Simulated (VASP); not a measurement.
# B2Ru3 (P4/mmm) in VASP: further runs

The runs below take B2Ru3 through single point, with PBE.

Everything below comes from runs of VASP 6.6.1. Logs are shortened: lines on timing, memory, paths and dates and some standing lists are left out, and cuts for length are marked.

### 1 The cell of the first run

It takes space group P4/mmm (No. 123, tetragonal). Conventional cell: a = 3.657 Å, b = 3.657 Å, c = 4.222 Å, α = 90.00°, β = 90.00°, γ = 90.00°. B (site symmetry 4mm) has 1 B at 1.71 Å and 4 Ru at 2.22 Å within 2.3 Å. Ru (site symmetry mmm) has 4 B at 2.22 Å and 8 Ru at 2.59 to 2.79 Å within 2.9 Å. Within 3.7 Å of Ru (site symmetry 4/mmm) lie 8 B at 2.72 Å and 12 Ru at 2.79 to 3.66 Å.

The cell was generated, and may not be a known phase.

### 2 Single point, PBE

INCAR reads:

```
SYSTEM = B2Ru3
PREC = Accurate
ENCUT = 500
EDIFF = 1E-6
ISMEAR = 0
SIGMA = 0.2
LREAL = .False.
LASPH = .True.
NELM = 120
ALGO = Normal
ISIF = 2
LWAVE = .False.
LCHARG = .False.
GGA = PE
NBANDS = 32
GGA_COMPAT = .False.
```

KPOINTS reads:

```
regular mesh
0
Gamma
  4 4 4
  0 0 0
```

POSCAR reads:

```
B2Ru3
1.0
    3.6568417163      0.0000000000      0.0000000000
    0.0000000000      3.6568417163      0.0000000000
    0.0000000000      0.0000000000      4.2215933201
B Ru
2 3
Direct
    0.5000000000      0.5000000000      0.2021650679
    0.5000000000      0.5000000000      0.7978349321
    0.0000000000      0.5000000000      0.5000000000
    0.5000000000      0.0000000000      0.5000000000
    0.0000000000      0.0000000000      0.0000000000
```

Potentials or basis: VASP PAW PBE potentials, release 64 (B, Ru_pv).

Run with:

```sh
> cat potpaw_PBE.64/B/POTCAR potpaw_PBE.64/Ru_pv/POTCAR > POTCAR
> mpirun -np 1 vasp_std > vasp.out
```

OUTCAR:

```text
SYSTEM = B2Ru3
   PREC = Accurate
   ENCUT = 500
   EDIFF = 1E-6
   ISMEAR = 0
   LREAL = .False.
   LASPH = .True.
   NELM = 120
   ISIF = 2
   GGA = PE

 ion  position               nearest neighbor table
   1  0.500  0.500  0.202-   2 1.71   3 2.22   4 2.22   4 2.22   3 2.22   5 2.72   5 2.72   5 2.72
                             5 2.72
   2  0.500  0.500  0.798-   1 1.71   3 2.22   4 2.22   4 2.22   3 2.22   5 2.72   5 2.72   5 2.72
                             5 2.72
   3  0.000  0.500  0.500-   1 2.22   2 2.22   1 2.22   2 2.22   4 2.59   4 2.59   4 2.59   4 2.59
                             5 2.79   5 2.79   5 2.79   5 2.79
   4  0.500  0.000  0.500-   1 2.22   2 2.22   1 2.22   2 2.22   3 2.59   3 2.59   3 2.59   3 2.59
                             5 2.79   5 2.79   5 2.79   5 2.79
   5  0.000  0.000  0.000-   1 2.72   2 2.72   1 2.72   2 2.72   1 2.72   2 2.72   1 2.72   2 2.72
                             3 2.79   3 2.79   3 2.79   4 2.79   4 2.79   4 2.79   3 2.79   4 2.79

  LATTYP: Found a simple tetragonal cell.
 ALAT       =     3.6568417163
 C/A-ratio  =     1.1544369835

  Lattice vectors:

 A1 = (   3.6568417163,   0.0000000000,   0.0000000000)
 A2 = (   0.0000000000,   3.6568417163,   0.0000000000)
 A3 = (   0.0000000000,   0.0000000000,   4.2215933201)

Analysis of symmetry for initial positions (statically):
=====================================================================
 Subroutine PRICEL returns:
 Original cell was already a primitive cell.

 Routine SETGRP: Setting up the symmetry group for a
 simple tetragonal supercell.

 Subroutine GETGRP returns: Found 16 space group operations
 (whereof 16 operations were pure point group operations)
 out of a pool of 16 trial point group operations.

The static configuration has the point symmetry D_4h.

Analysis of symmetry for dynamics (positions and initial velocities):
=====================================================================
 Subroutine PRICEL returns:
 Original cell was already a primitive cell.

 Routine SETGRP: Setting up the symmetry group for a
 simple tetragonal supercell.

 Subroutine GETGRP returns: Found 16 space group operations
 (whereof 16 operations were pure point group operations)
 out of a pool of 16 trial point group operations.

The dynamic configuration has the point symmetry D_4h.

 Subroutine INISYM returns: Found 16 space group operations
 (whereof 16 operations are pure point group operations),
 and found     1 'primitive' translations

----------------------------------------------------------------------------------------

                                     Primitive cell

  volume of cell :      56.4532

  direct lattice vectors                    reciprocal lattice vectors
     3.656841716  0.000000000  0.000000000     0.273460018  0.000000000  0.000000000
     0.000000000  3.656841716  0.000000000     0.000000000  0.273460018  0.000000000
     0.000000000  0.000000000  4.221593320     0.000000000  0.000000000  0.236877388

  length of vectors
     3.656841716  3.656841716  4.221593320     0.273460018  0.273460018  0.236877388

  position of ions in fractional coordinates (direct lattice)
     0.500000000  0.500000000  0.202165068
     0.500000000  0.500000000  0.797834932
     0.000000000  0.500000000  0.500000000
     0.500000000  0.000000000  0.500000000
     0.000000000  0.000000000  0.000000000

  ion indices of the primitive-cell ions
   primitive index   ion index
                 1           1
                 2           2
                 3           3
                 4           4
                 5           5

----------------------------------------------------------------------------------------

 KPOINTS: regular mesh

Automatic generation of k-mesh.
 Grid dimensions read from file:
 generate k-points for:    4    4    4

 Generating k-lattice:

  Cartesian coordinates                     Fractional coordinates (reciprocal lattice)
     0.068365004  0.000000000  0.000000000     0.250000000  0.000000000  0.000000000
     0.000000000  0.068365004  0.000000000     0.000000000  0.250000000  0.000000000
     0.000000000  0.000000000  0.059219347     0.000000000  0.000000000  0.250000000

  Length of vectors
     0.068365004  0.068365004  0.059219347

  Shift w.r.t. Gamma in fractional coordinates (k-lattice)
     0.000000000  0.000000000  0.000000000

 Subroutine IBZKPT returns following result:
 ===========================================

 Found     18 irreducible k-points:

 Following reciprocal coordinates:
            Coordinates               Weight
  0.000000  0.000000  0.000000      1.000000
  0.250000  0.000000  0.000000      4.000000
  0.500000  0.000000  0.000000      2.000000
  0.250000  0.250000  0.000000      4.000000
  0.500000  0.250000  0.000000      4.000000
  0.500000  0.500000  0.000000      1.000000
[... 10 lines left out ...]
  0.500000  0.250000  0.500000      4.000000
  0.500000  0.500000  0.500000      1.000000
   k-points           NKPTS =     18   k-points in BZ     NKDIM =     18   number of bands    NBANDS=     32
   number of dos      NEDOS =    301   number of ions     NIONS =      5
   total plane-waves  NPLWV =  25088
   dimension x,y,z NGX =    28 NGY =   28 NGZ =   32
   dimension x,y,z NGXF=    56 NGYF=   56 NGZF=   64
   ions per type =               2   3
   NGX,Y,Z   is equivalent  to a cutoff of  12.73, 12.73, 12.60 a.u.
   NGXF,Y,Z  is equivalent  to a cutoff of  25.46, 25.46, 25.20 a.u.
 SYSTEM =  B2Ru3
   PREC   = accura    normal or accurate (medium, high low for compatibility)
   ISTART =      0    job   : 0-new  1-cont  2-samecut
   ICHARG =      2    charge: 1-file 2-atom 10-const
   ISPIN  =      1    spin polarized calculation?
   LNONCOLLINEAR =      F non collinear calculations
   LSORBIT =      F    spin-orbit coupling
   LASPH  =      T    aspherical Exc in radial PAW
   ENCUT  =  500.0 eV  36.75 Ry    6.06 a.u.   6.67  6.67  7.70*2*pi/ulx,y,z
   NELM   =    120;   NELMIN=  2; NELMDL= -5     # of ELM steps
   EDIFF  = 0.1E-05   stopping-criterion for ELM
   LREAL  =      F    real-space projection
   EDIFFG = 0.1E-04   stopping-criterion for IOM
   NSW    =      0    number of steps for IOM
   IBRION =     -1    ionic relax: 0-MD 1-quasi-New 2-CG
   NFREE  =      0    steps in history (QN), initial steepest desc. (CG)
   ISIF   =      2    stress and relaxation
   ISYM   =      2    0-nonsym 1-usesym 2-fastsym
   POTIM  = 0.5000    time-step for ionic-motion
   TEBEG  =    0.0;   TEEND  =   0.0 temperature during run
   PSTRESS=    0.0 pullay stress
   NELECT =      48.0000    total number of electrons
   NUPDOWN=      -1.0000    fix difference up-down
   EMIN   =  10.00;   EMAX   =-10.00  energy-range for DOS
   EFERMI =   0.00;   METHOD = LEGACY
   ISMEAR =     0;   SIGMA  =   0.20  broadening in eV -4-tet -1-fermi 0-gaus
   EFERMI_NEDOS =   21; number of points for ismear=-14 and -15
   IALGO  =     38    algorithm
   IMIX   =      4    mixing-type and parameters
     AMIX     =   0.40;   BMIX     =  1.00
     AMIX_MAG =   1.60;   BMIX_MAG =  1.00
  volume/ion in A,a.u.               =      11.29        76.19
  Fermi-wavevector in a.u.,A,eV,Ry     =   1.550931  2.930834 32.727255  2.405385
  Thomas-Fermi vector in A             =   2.655523
   LORBIT       =      0    0 simple, 1 ext, 2 COOP (PROOUT), +10 PAW based schemes
   GGA     = PE    functional components
   LHFCALC =     F    Hartree Fock is set to
   AEXX    =    0.0000 exact exchange contribution
   IVDW    =     0    specifies the selected vdW correction
   LEPSILON=     F    determine dielectric tensor
   LRPA    =     F    only Hartree local field effects (RPA)
 non-spin polarized calculation
 Gauss-broadening in eV      SIGMA  =   0.20
  energy-cutoff  :      500.00
  volume of cell :       56.45
 maximum number of plane-waves:      1447
 NGX is ok and might be reduce to    28

 number of electron      47.9999968 magnetization

 Free energy of the ion-electron system (eV)
  ---------------------------------------------------
  ext. energy  EPLUGINS =         0.00000000
  ---------------------------------------------------
  free energy    TOTEN  =       -39.59608212 eV

  energy without entropy =      -39.48611503  energy(sigma->0) =      -39.54109858

 E-fermi :  10.7249     XC(G=0): -13.3785

 val. band max:       10.7174085926   @ k =   0.5000   0.2500   0.2500
 cond. band min:      10.7268558005   @ k =   0.2500   0.2500   0.2500
 fundamental gap:      0.0094472079
 Fermi energy:        10.7248767644

 k-point     1 :       0.0000    0.0000    0.0000
  band No.  band energies     occupation
      1     -32.4284      2.00000
      2     -32.4284      2.00000
      3     -32.2953      2.00000
      4     -31.8912      2.00000
      5     -31.8912      2.00000
      6     -31.8666      2.00000
[... 24 lines left out ...]
     31      18.6954      0.00000
     32      20.2288      0.00000

 k-point     2 :       0.2500    0.0000    0.0000
  band No.  band energies     occupation
      1     -32.3365      2.00000
      2     -32.3313      2.00000
      3     -32.2418      2.00000
      4     -31.9212      2.00000
      5     -31.9032      2.00000
      6     -31.8991      2.00000
[... 24 lines left out ...]
     31      18.8293      0.00000
     32      19.3672      0.00000
[... 523 lines left out ...]
     31      18.2417      0.00000
     32      18.4717      0.00000

 k-point    18 :       0.5000    0.5000    0.5000
  band No.  band energies     occupation
      1     -32.6084      2.00000
      2     -32.5447      2.00000
      3     -32.1386      2.00000
      4     -32.1386      2.00000
      5     -31.8265      2.00000
      6     -31.7232      2.00000
[... 24 lines left out ...]
     31      16.3907      0.00000
     32      18.0389      0.00000

------------------------ aborting loop because EDIFF is reached ----------------------------------------

  FORCE on cell =-STRESS in cart. coord.  units (eV):
  Direction    XX          YY          ZZ          XY          YZ          ZX
  --------------------------------------------------------------------------------------
  -------------------------------------------------------------------------------------
  Total        0.0245645      0.0245645      0.0441031      0.0000000     -0.0000000      0.0000000
  in kB        0.6971553      0.6971553      1.2516721      0.0000000     -0.0000000      0.0000000
  external PRESSURE =       0.8819943 kB  Pullay stress =       0.0000000 kB

 VOLUME and BASIS-vectors are now :
 -----------------------------------------------------------------------------
  energy-cutoff  :      500.00
  volume of cell :       56.45
      direct lattice vectors                 reciprocal lattice vectors
     3.656841716  0.000000000  0.000000000     0.273460018  0.000000000  0.000000000
     0.000000000  3.656841716  0.000000000     0.000000000  0.273460018  0.000000000
     0.000000000  0.000000000  4.221593320     0.000000000  0.000000000  0.236877388

 POSITION                                       TOTAL-FORCE (eV/Angst)
 -----------------------------------------------------------------------------------
      1.82842      1.82842      0.85346         0.000000      0.000000     -0.009170
      1.82842      1.82842      3.36813         0.000000      0.000000      0.009170
      0.00000      1.82842      2.11080         0.000000     -0.000000     -0.000000
      1.82842      0.00000      2.11080         0.000000     -0.000000     -0.000000
      0.00000      0.00000      0.00000         0.000000     -0.000000     -0.000000
 -----------------------------------------------------------------------------------
    total drift:                                0.000000     -0.000000      0.000000

  FREE ENERGIE OF THE ION-ELECTRON SYSTEM (eV)
  ---------------------------------------------------
  free  energy   TOTEN  =       -39.5960821240 eV

  energy  without entropy=      -39.4861150276  energy(sigma->0) =      -39.54109858
```

It took 56 s on 1 thread of Intel Xeon 8259CL, shared host; peak memory 0.17 GiB.

What came out:

* Free energy: -39.5961 eV
* Pressure: 0.1 GPa
* Largest force: 0.009 eV/Å
* Band gap on the k mesh: zero (bands 24 and 25 overlap by 1.26 eV)

Forces on the atoms (eV/Å):
```
B    0.000  0.000 -0.009
B    0.000  0.000  0.009
Ru   0.000  0.000  0.000
Ru   0.000  0.000  0.000
Ru   0.000  0.000  0.000
```

Levels at points of the mesh, in eV from the Fermi level:
| k point | band 21 | band 22 | band 23 | band 24 | band 25 | band 26 | band 27 | band 28 |
| --- | --- | --- | --- | --- | --- | --- | --- | --- |
| (0.00, 0.00, 0.00) | -1.40 | -1.01 | -0.91 | 0.78 | 1.07 | 1.50 | 1.69 | 1.69 |
| (0.50, 0.00, 0.00) | -1.13 | -1.12 | -1.11 | -0.22 | 0.12 | 0.27 | 1.68 | 3.25 |
| (0.50, 0.50, 0.00) | -1.41 | -1.41 | -0.61 | -0.06 | 0.31 | 0.48 | 0.89 | 3.19 |
| (0.00, 0.00, 0.50) | -1.26 | -0.62 | -0.62 | -0.47 | 1.13 | 1.52 | 2.99 | 3.16 |
| (0.50, 0.00, 0.50) | -1.92 | -1.55 | -1.03 | -0.88 | -0.48 | -0.44 | 2.45 | 2.49 |
| (0.50, 0.50, 0.50) | -1.84 | -1.45 | -0.42 | -0.13 | 0.48 | 1.03 | 1.42 | 1.78 |

Caveat: the k points lie up to 0.43 Å⁻¹ apart, too coarse for converged energies and pressures of a metal.

(Continued in part 2 of 2.)

The gap in the log of VASP goes by the Fermi energy; the results here count the filled bands.